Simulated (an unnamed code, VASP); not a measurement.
**Two plane-wave programs on SiC**

Contents of INCAR:

```
PREC     = Accurate       # precision mode
ENCUT    = 520            # plane-wave cutoff, eV
EDIFF    = 1E-7           # SCF threshold, eV
ISMEAR   = 0              # smearing method
SIGMA    = 0.05           # smearing width, eV
LREAL    = False          # projectors in reciprocal space
LASPH    = True           # aspherical terms in the spheres
NELM     = 60             # most SCF steps
ALGO     = Normal         # electronic algorithm
ISIF     = 2              # what is computed and relaxed
LWAVE    = False          # write WAVECAR
LCHARG   = False          # write CHGCAR
GGA      = CA             # functional
NBANDS   = 16             # bands
```

The input KPOINTS:

```
Automatic mesh
0
Gamma
  12 12 6
```

The input POSCAR:

```
SiC
1.0
    3.0759982064      0.0000000000      0.0000000000
   -1.5379991032      2.6638925888      0.0000000000
    0.0000000000      0.0000000000      5.0480000000
Si C
2 2
Direct
    0.3192561892      0.6385123783      0.0000000000
    0.6807438108      0.3614876217      0.5000000000
    0.3461053208      0.6922106417      0.3850000000
    0.6538946792      0.3077893583      0.8850000000
```

Input for the unnamed code:

```yaml
crystal:
  lattice:
    - [3.0759982064, 0.0, 0.0]
    - [-1.5379991032, 2.6638925888, 0.0]
    - [0.0, 0.0, 5.048]
  atoms:
    - { symbol: Si, position: [0.3192561892, 0.6385123783, 0.0] }
    - { symbol: Si, position: [0.6807438108, 0.3614876217, 0.5] }
    - { symbol: C, position: [0.3461053208, 0.6922106417, 0.385] }
    - { symbol: C, position: [0.6538946792, 0.3077893583, 0.885] }
basis:
  ecutwfc: 420
kpoints:
  mp_grid: { grid: [12, 12, 6] }
hamiltonian:
  xc: lda
scf:
  occupations: { method: gaussian, width: 0.05 }
output:
  forces: true
  stress: true
  eigenvalues: true
```

Change from the starting cell: mode 4 (262.2 1/cm) frozen in, largest displacement +0.075 Å.

Alike in both runs: task single point; functional LDA; k mesh 12 × 12 × 6; occupations gaussian, width 0.05 eV; no spin polarisation.

|  | VASP | unnamed code |
| --- | --- | --- |
| version | VASP 6.6.1 | unnamed code |
| potentials or method | VASP PAW LDA potentials, release 64 (Si, C) | scalar-relativistic, plane waves, PAW |
| plane-wave cutoff (eV) | 520 | 420 |
| valence electrons in the cell | 16 | 16 |

The unnamed code gave:

* gap on the k mesh at the Fermi level (eV): 2.15
* least direct gap on the mesh (eV): 3.94
* pressure (GPa): -4.1
* traceless stress, the component that is largest in VASP (GPa): -2.69
* rms of the force components (eV/Å): 0.484

Question: Which values does VASP return?

Answer: gap on the k mesh at the Fermi level (eV): 2.13; least direct gap on the mesh (eV): 3.93; pressure (GPa): -3.7; traceless stress, the component that is largest in VASP (GPa): -2.71; rms of the force components (eV/Å): 0.485.

LDA's correlation is that of Perdew and Zunger in VASP and of Perdew and Wang (1992) in the unnamed code. Atom by atom the forces differ by 0.001 eV/Å (rms over components).

How long it took:

- unnamed code: 6.4 s of wall time on 2 threads of an Intel Xeon Platinum 8259CL (Skylake/Cascade Lake), started by `dft run input.yaml --threads 2 --pin off --max-ram 5120MiB --backend cpu --events-out ev --progress --plain --runs-dir out`.

Each time is that of a single run on a shared host, so it is rough. A run may also have computed things that aren't shown. The unnamed code was a development build. These times show the scale of the cost.
